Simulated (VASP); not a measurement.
# MgSe (P6_3mc) in VASP: notebook, part 2 of 2

VASP 6.6.1. The steps go on from the part before.

**5. Single point, PBEsol (volume scaled by 1.06)**

File INCAR:

```
SYSTEM = MgSe
PREC     = Accurate       ! precision mode
ENCUT    = 600            ! plane-wave cutoff, eV
EDIFF    = 1E-6           ! SCF threshold, eV
ISMEAR   = -1             ! smearing method
SIGMA    = 0.01           ! smearing width, eV
LREAL    = .FALSE.        ! projectors in reciprocal space
LASPH    = .TRUE.         ! aspherical terms in the spheres
NELM     = 120            ! most SCF steps
ALGO     = Normal         ! electronic algorithm
ISIF     = 2              ! what is computed and relaxed
LWAVE    = .FALSE.        ! write WAVECAR
LCHARG   = .FALSE.        ! write CHGCAR
GGA      = PS             ! functional
NBANDS   = 16             ! bands
GGA_COMPAT= .FALSE.
```

File KPOINTS:

```
regular mesh
0
G
  7 7 4
  0 0 0
```

File POSCAR:

```
MgSe
1.0
    4.3042621002      0.0000000000      0.0000000000
   -2.1521310501      3.7276003233      0.0000000000
    0.0000000000      0.0000000000      6.9504129063
Mg Se
2 2
Direct
    0.6666666667      0.3333333333      0.4983122400
    0.3333333333      0.6666666667      0.9983122400
    0.6666666667      0.3333333333      0.8766877600
    0.3333333333      0.6666666667      0.3766877600
```

The run is started by

```bash
$ cat potpaw_PBE.64/Mg/POTCAR potpaw_PBE.64/Se/POTCAR > POTCAR
$ mpirun -np 1 vasp_std > vasp.out
```

It took 31 s on 1 thread of Intel Xeon Platinum 8488C (Sapphire Rapids), shared host; peak memory 0.26 GiB.

It converged, with:

```
Free energy            : -15.9741 eV
Pressure               : -2.7 GPa
Largest force          : 0.007 eV/Å
Band gap on the k mesh : 2.28 eV, direct
```

Forces in eV/Å, atoms in the order of the input:
```
Mg   0.000  0.000 -0.007
Mg   0.000  0.000 -0.007
Se   0.000  0.000  0.007
Se   0.000  0.000  0.007
```

Levels at points of the mesh, in eV from the valence-band top:
```csv
k point,band 6,band 7,band 8,band 9,band 10,band 11
"(0.00, 0.00, 0.00)",-0.06,-0.06,0.00,2.28,3.66,6.61
"(0.00, 0.00, 0.50)",-0.27,-0.27,-0.27,3.83,3.83,6.66
```

Caveat: the PAW data sets were made with another functional, which shifts forces and pressure a little.

**6. Single point, PBEsol (equal xx and yy strain of -2 %)**

File INCAR:

```
PREC = Accurate
ENCUT = 600
EDIFF = 1E-6
ISMEAR = -1
SIGMA = 0.01
LREAL = False
LASPH = True
NELM = 120
ALGO = Normal
ISIF = 2
LWAVE = False
LCHARG = False
GGA = PS
NBANDS = 16
GGA_COMPAT = False
```

File KPOINTS:

```
Automatic mesh
0
Gamma
  7 7 4
```

File POSCAR:

```
MgSe
1.0
    4.1370378691      0.0000000000      0.0000000000
   -2.0685189345      3.5827798910      0.0000000000
    0.0000000000      0.0000000000      6.8167178300
Mg Se
2 2
Direct
    0.6666666667      0.3333333333      0.4983122400
    0.3333333333      0.6666666667      0.9983122400
    0.6666666667      0.3333333333      0.8766877600
    0.3333333333      0.6666666667      0.3766877600
```

Potentials or basis: VASP PAW PBE potentials, release 64 (Mg, Se).

The run is started by

```bash
$ cat potpaw_PBE.64/Mg/POTCAR potpaw_PBE.64/Se/POTCAR > POTCAR
$ mpirun -np 1 vasp_std > vasp.out
```

OUTCAR:

```text
PREC = Accurate
   ENCUT = 600
   EDIFF = 1E-6
   ISMEAR = -1
   LREAL = False
   LASPH = True
   NELM = 120
   ISIF = 2
   GGA = PS

 ion  position               nearest neighbor table
   1  0.667  0.333  0.498-   4 2.53   4 2.53   4 2.53   3 2.58
   2  0.333  0.667  0.998-   3 2.53   3 2.53   3 2.53   4 2.58
   3  0.667  0.333  0.877-   2 2.53   2 2.53   2 2.53   1 2.58
   4  0.333  0.667  0.377-   1 2.53   1 2.53   1 2.53   2 2.58

  LATTYP: Found a hexagonal cell.
[... 654 lines left out ...]
  Direction    XX          YY          ZZ          XY          YZ          ZX
  --------------------------------------------------------------------------------------
  -------------------------------------------------------------------------------------
  Total        1.5798480      1.5798480      0.3424125      0.0000000      0.0000000      0.0000000
  in kB       25.0519165     25.0519165      5.4296933      0.0000000      0.0000000      0.0000000
  external PRESSURE =      18.5111754 kB  Pullay stress =       0.0000000 kB

 VOLUME and BASIS-vectors are now :
 -----------------------------------------------------------------------------
  energy-cutoff  :      600.00
  volume of cell :      101.04
      direct lattice vectors                 reciprocal lattice vectors
     4.137037869  0.000000000  0.000000000     0.241718841  0.139556438  0.000000000
    -2.068518935  3.582779891  0.000000000     0.000000000  0.279112876  0.000000000
     0.000000000  0.000000000  6.816717830     0.000000000  0.000000000  0.146698165

 POSITION                                       TOTAL-FORCE (eV/Angst)
 -----------------------------------------------------------------------------------
      2.06852      1.19426      3.39685         0.000000      0.000000      0.139987
     -0.00000      2.38852      6.80521         0.000000      0.000000      0.139987
      2.06852      1.19426      5.97613         0.000000      0.000000     -0.139987
     -0.00000      2.38852      2.56777        -0.000000      0.000000     -0.139987
 -----------------------------------------------------------------------------------
    total drift:                               -0.000000      0.000000      0.000592

  FREE ENERGIE OF THE ION-ELECTRON SYSTEM (eV)
  ---------------------------------------------------
  free  energy   TOTEN  =       -16.0062457503 eV

  energy  without entropy=      -16.0062457503  energy(sigma->0) =      -16.00624575
```

OSZICAR:

```text
N       E                     dE             d eps       ncg     rms          rms(c)
DAV:   1     0.665070010613E+02    0.66507E+02   -0.62364E+03   768   0.895E+02
DAV:   2    -0.105418637277E+02   -0.77049E+02   -0.70407E+02  1088   0.133E+02
DAV:   3    -0.166486341724E+02   -0.61068E+01   -0.60835E+01  1064   0.416E+01
DAV:   4    -0.167107912890E+02   -0.62157E-01   -0.62151E-01   856   0.506E+00
DAV:   5    -0.167113814899E+02   -0.59020E-03   -0.59020E-03  1024   0.503E-01    0.420E+00
DAV:   6    -0.160872791638E+02    0.62410E+00   -0.75463E-01   856   0.382E+00    0.255E+00
DAV:   7    -0.160032701209E+02    0.84009E-01   -0.33057E-01   968   0.252E+00    0.131E+00
DAV:   8    -0.160065777067E+02   -0.33076E-02   -0.14729E-02   824   0.674E-01    0.394E-01
DAV:   9    -0.160061216605E+02    0.45605E-03   -0.53203E-04   960   0.135E-01    0.189E-01
DAV:  10    -0.160062570404E+02   -0.13538E-03   -0.81431E-04   824   0.124E-01    0.407E-02
DAV:  11    -0.160062436541E+02    0.13386E-04   -0.63271E-05  1008   0.380E-02    0.211E-02
DAV:  12    -0.160062458118E+02   -0.21576E-05   -0.58505E-06   880   0.121E-02    0.287E-03
DAV:  13    -0.160062457503E+02    0.61448E-07   -0.62803E-07   736   0.388E-03
   1 F= -.16006246E+02 E0= -.16006246E+02  d E =-.145236E-13
```

stdout:

```text
POSCAR found type information on POSCAR MgSe
 POSCAR found :  2 types and       4 ions
 scaLAPACK will be used
 -----------------------------------------------------------------------------
|                                                                             |
|                                                                             |
|     You enforced a specific xc type in the INCAR file but a different       |
|     I HOPE YOU KNOW WHAT YOU ARE DOING!                                     |
|                                                                             |
 -----------------------------------------------------------------------------

 LDA part: xc-table for (Slater+PW92), standard interpolation
 POSCAR, INCAR and KPOINTS ok, starting setup
 FFT: planning ... GRIDC
 FFT: planning ... GRID_SOFT
 FFT: planning ... GRID
 WAVECAR not read
 entering main loop
```

Wall time 47 s (1 thread of Intel Xeon 6975P-C, shared host); peak memory 0.26 GiB.

Results:

```yaml
Free_energy: -16.0062 eV
Pressure: 1.9 GPa
Largest_force: 0.140 eV/Å
Band_gap_on_the_k_mesh: 2.73 eV, direct
```

Forces in eV/Å, atoms in the order of the input:
```
Mg   0.000  0.000  0.140
Mg   0.000  0.000  0.140
Se   0.000  0.000 -0.140
Se   0.000  0.000 -0.140
```

Stress tensor (GPa, compression positive):
```
2.51 0.00 0.00
0.00 2.51 0.00
0.00 0.00 0.54
```

Levels at points of the mesh, in eV from the valence-band top:
| k point | band 6 | band 7 | band 8 | band 9 | band 10 | band 11 |
| --- | --- | --- | --- | --- | --- | --- |
| (0.00, 0.00, 0.00) | 0.00 | 0.00 | 0.00 | 2.73 | 4.09 | 6.94 |
| (0.00, 0.00, 0.50) | -0.22 | -0.22 | -0.22 | 4.32 | 4.32 | 7.00 |

Caveat: the cell differs from its parent crystal (equal xx and yy strain of -2 %); the PAW data sets were made with another functional, which shifts forces and pressure a little.

**7. The runs side by side**

```tsv
cell	gap on the mesh (eV)	pressure (GPa)	largest force (eV/Å)
a = 4.235, b = 4.235, c = 6.839 Å, angles 90.0, 90.0, 120.0°, 4 atoms	2.48	-0.7	0.01
a = 4.249, b = 4.249, c = 6.862 Å, angles 90.0, 90.0, 120.0°, 4 atoms	2.44	-1.1	0.01
a = 4.277, b = 4.277, c = 6.906 Å, angles 90.0, 90.0, 120.0°, 4 atoms	2.36	-1.9	0.01
a = 4.304, b = 4.304, c = 6.950 Å, angles 90.0, 90.0, 120.0°, 4 atoms	2.28	-2.7	0.01
a = 4.137, b = 4.137, c = 6.817 Å, angles 90.0, 90.0, 120.0°, 4 atoms	2.73	1.9	0.14
```

Alike in all rows: task single point; level PBEsol; potentials or basis VASP PAW PBE potentials, release 64 (Mg, Se); no spin polarisation; k mesh 7 × 7 × 4; cutoff (eV) 600; smearing fermi-dirac 0.01 eV.

Caveats: the PAW data sets were made with another functional, which shifts forces and pressure a little.

Total energies depend on the potentials used, so only differences within one code and one set of settings carry meaning.
